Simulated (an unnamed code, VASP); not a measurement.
# Two plane-wave programs on P

The input INCAR:

```
PREC     = Accurate       # precision mode
ENCUT    = 600            # plane-wave cutoff, eV
EDIFF    = 1E-6           # SCF threshold, eV
ISMEAR   = 0              # smearing method
SIGMA    = 0.1            # smearing width, eV
LREAL    = False          # projectors in reciprocal space
LASPH    = True           # aspherical terms in the spheres
NELM     = 80             # most SCF steps
ALGO     = Normal         # electronic algorithm
ISIF     = 3              # what is computed and relaxed
LWAVE    = False          # write WAVECAR
LCHARG   = False          # write CHGCAR
GGA      = PE             # functional
IBRION   = 2              # ionic algorithm
NSW      = 90             # ionic steps
EDIFFG   = -0.04          # ionic threshold
```

Contents of KPOINTS:

```
Automatic mesh
0
Gamma
  8 6 6
```

The input POSCAR:

```
P
1.0
    2.0395533000      0.0000000000      0.0000000000
    0.0000000000      3.0626286600      0.0000000000
    0.0000000000      0.0000000000      3.3571225300
P
1
Direct
    0.0000000000      0.0000000000      0.0000000000
```

Input for the unnamed code:

```yaml
crystal:
  lattice:
    - [2.0395533, 0.0, 0.0]
    - [0.0, 3.06262866, 0.0]
    - [0.0, 0.0, 3.35712253]
  atoms:
    - { symbol: P, position: [0.0, 0.0, 0.0] }
basis:
  ecutwfc: 420
kpoints:
  mp_grid: { grid: [8, 6, 6] }
hamiltonian:
  xc: pbe
scf:
  occupations: { method: gaussian, width: 0.1 }
  lower_state_search: "off"
output:
  forces: true
  stress: true
  eigenvalues: true
relax:
  adjacent_minimum: "off"
  f_tol: 0.04
  max_steps: 70
  cell: { stress_tol: 0.4 }
```

Alike in both runs: task relaxation of cell and atoms; functional PBE; k mesh 8 × 6 × 6; occupations gaussian, width 0.1 eV; no spin polarisation.

|  | VASP | unnamed code |
| --- | --- | --- |
| version | VASP 6.6.1 | unnamed code |
| potentials or method | VASP PAW PBE potentials, release 64 (P), cutoff 600 eV | scalar-relativistic, plane waves, PAW |
| valence electrons in the cell | 5 | 5 |

```csv
,VASP,unnamed code,unnamed code less VASP
"gap on the k mesh at the Fermi level, each at its own relaxed structure (eV)",none,none,-
relaxed volume (Å³/atom),14.66,14.70,+0.034
relaxed cell length with the largest relative difference (Å),2.488,2.491,+0.0031
```

A gap of «none» marks a metal or a gap that the smearing closes.

The k mesh is coarse, so the values compare programs but aren't converged. Noted on VASP's run: the volume moved by over 15 %.

Cost of the runs:

- unnamed code: 25 s of wall time on 1 thread of an Intel Xeon Platinum 8259CL (Skylake/Cascade Lake), started by `dft run input.yaml --threads 1 --pin off --max-ram 2048MiB --backend cpu --events-out ev --progress --plain --runs-dir out`.

Each time is that of a single run on a host shared with other jobs, which can slow it. The unnamed code's time covers its whole relaxation, of 18 steps. The unnamed code was a development build. These times show the scale of the cost.
